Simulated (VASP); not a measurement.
The system is Mg3Cd2Te3.

```xyz
8
Lattice="3.1364 1.8108 6.9106 -3.1364 1.8108 6.9106 0.0000 -3.6216 6.9106" Properties=species:S:1:pos:R:3 pbc="T T T"
Mg    0.0000   -1.8108    3.4553
Mg    1.5682    0.9054    3.4553
Mg   -1.5682    0.9054    3.4553
Cd    0.0000    0.0000   15.5220
Cd    0.0000    0.0000    5.2098
Te    0.0000    0.0000    7.6815
Te    0.0000    0.0000   13.0504
Te    0.0000    0.0000   10.3659
```

The cell was generated, and may not be a known phase.

* Program: VASP 6.6.1
* Task: relaxation of cell and atoms
* Functional: PBE
* Potentials or basis: VASP PAW PBE potentials, release 64 (Mg, Cd, Te)
* Cutoff: 600 eV
* k mesh: 3 × 3 × 3
* Occupations: gaussian, width 0.2 eV
* Spin: no spin polarisation

At the start: pressure 11.4 GPa; volume 29.44 Å³/atom.

**Question.** How do energy, volume and symmetry change on relaxing?

**Answer.** Over 13 steps the energy falls by 531.7 meV/atom and the volume is 32.87 Å³/atom (+11.7 %); space group R-3m (No. 166, to 0.1 Å) before and after.

Step by step:
```tsv
step	energy change (eV)	largest force (eV/Å)	pressure (GPa)	volume (Å³)
1	0.0000	0.7163	11.37	235.49
2	-2.7840	1.3021	-2.48	311.33
3	-2.8793	1.3990	-1.10	293.61
4	-2.8816	1.3865	-1.37	296.56
5	-3.2763	1.1427	-1.38	287.94
6	-3.9394	0.6013	-0.15	261.33
7	-3.9443	0.5603	0.29	257.62
8	-4.0944	0.5796	0.32	257.92
9	-4.1926	0.3955	0.75	258.34
10	-4.1988	0.4746	0.59	258.27
11	-4.2447	0.0538	-0.43	268.04
12	-4.2457	0.1024	-0.32	266.75
13	-4.2538	0.0111	0.08	262.97
```

Final structure:
```
CELL_PARAMETERS angstrom
2.96042 1.70920 8.66184
-2.96042 1.70920 8.66184
0.00000 -3.41840 8.66184
ATOMIC_POSITIONS crystal
Mg 0.00000 0.00000 0.50000
Mg 0.50000 0.00000 0.00000
Mg 0.00000 0.50000 0.00000
Cd 0.72887 0.72887 0.72887
Cd 0.27113 0.27113 0.27113
Te 0.38561 0.38561 0.38561
Te 0.61439 0.61439 0.61439
Te 0.50000 0.50000 0.50000
```

Caveat: the k points lie up to 0.42 Å⁻¹ apart in the final cell; a cell axis changed by over 15 % at a fixed basis, so the end point is rough.

Timing: the PBE cell relaxation behind this (8 atoms in its input) needed 13 min of wall time on one MPI rank of Intel Xeon Platinum 8559C (Emerald Rapids). Launch command: `mpirun -np 1 vasp_std > vasp.out`. The host was shared with other jobs.
